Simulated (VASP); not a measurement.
Set up this calculation in VASP 6.6.1, as the native input.

| Quantity | Value |
| --- | --- |
| Task | single point |
| Functional | PBE |
| Potentials or basis | VASP PAW PBE potentials, release 64 (Cr_pv, S, Cd) |
| Cutoff | 400 eV |
| k mesh | 3 × 3 × 3 |
| Occupations | gaussian, width 0.01 eV |
| Spin | collinear spin, ferromagnetic start |
| Starting moments | [3.0, 0.0, 0.0, 0.0, 0.0, 0.0, 0.0, 0.0] μB |
| Dipole correction | no |
| Further INCAR settings | ALGO = Normal; EDIFF = 1e-06; NBANDS = 50 |

The structure of CrCd3S4 lies in POSCAR:

```
CrCd3S4
1.0
    5.8100000000      0.0000000000      0.0000000000
    0.0000000000      5.8100000000      0.0000000000
    0.0000000000      0.0000000000      5.8100000000
Cr S Cd
1 4 3
Direct
    0.9980368900      0.0065286900      0.0097648700
    0.2633747200      0.2478537400      0.2598569200
    0.2518729900      0.7390465200      0.7580656900
    0.7547382300      0.2595006400      0.7563521900
    0.7369558100      0.7482439800      0.2541840900
    0.0000249800      0.5074379500      0.4961157200
    0.4953755400      0.9921892200      0.5102339400
    0.5001506400      0.4928554600      0.9930396900
```

One way to write it, as run:

INCAR

```
PREC = Accurate ; ENCUT = 400
EDIFF = 1E-6 ; ISMEAR = 0
SIGMA = 0.01 ; LREAL = F
LASPH = T ; NELM = 200
ALGO = Normal ; ISIF = 2
LWAVE = F ; LCHARG = T
ISPIN = 2 ; MAGMOM = 3 0 0 0 0 0 0 0
LORBIT = 11 ; LMAXMIX = 4
GGA = PE ; LELF = T
LVHAR = T ; NBANDS = 50
GGA_COMPAT = F
```

KPOINTS

```
regular mesh
0
Gamma
  3 3 3
```

Potentials or basis: VASP PAW PBE potentials, release 64 (Cr_pv, S, Cd).

Run with:

```bash
$ cat potpaw_PBE.64/Cr_pv/POTCAR potpaw_PBE.64/S/POTCAR potpaw_PBE.64/Cd/POTCAR > POTCAR
$ mpirun -np 1 vasp_std > vasp.out
```

It gave:

```json
{
 "Pressure": "1.2 GPa",
 "Largest force": "1.389 eV/Å",
 "Band gap on the k mesh": "zero (filled and empty bands overlap)",
 "Net moment": "4.00 μB per cell",
 "Site moments": "Cr +3.66; S -0.04, -0.03 (each value once); Cd +0.01 μB",
 "Valence electrons inside the program's atomic spheres": "Cr 10.41; S 3.72, 3.73 (each value once); Cd 10.32, 10.33, 10.36"
}
```

Caveat: the k points lie up to 0.36 Å⁻¹ apart; a cell with one magnetic atom can't hold antiferromagnetic order, which such compounds often take; forces of over 1 eV/Å act on the atoms, so gaps and moduli don't describe the material at rest.

Run time: 5.3 min on 1 thread of Intel(R) Xeon(R) Platinum 8259CL CPU @ 2.50GHz (Skylake/Cascade Lake), on a shared host, peak memory 0.37 GiB.
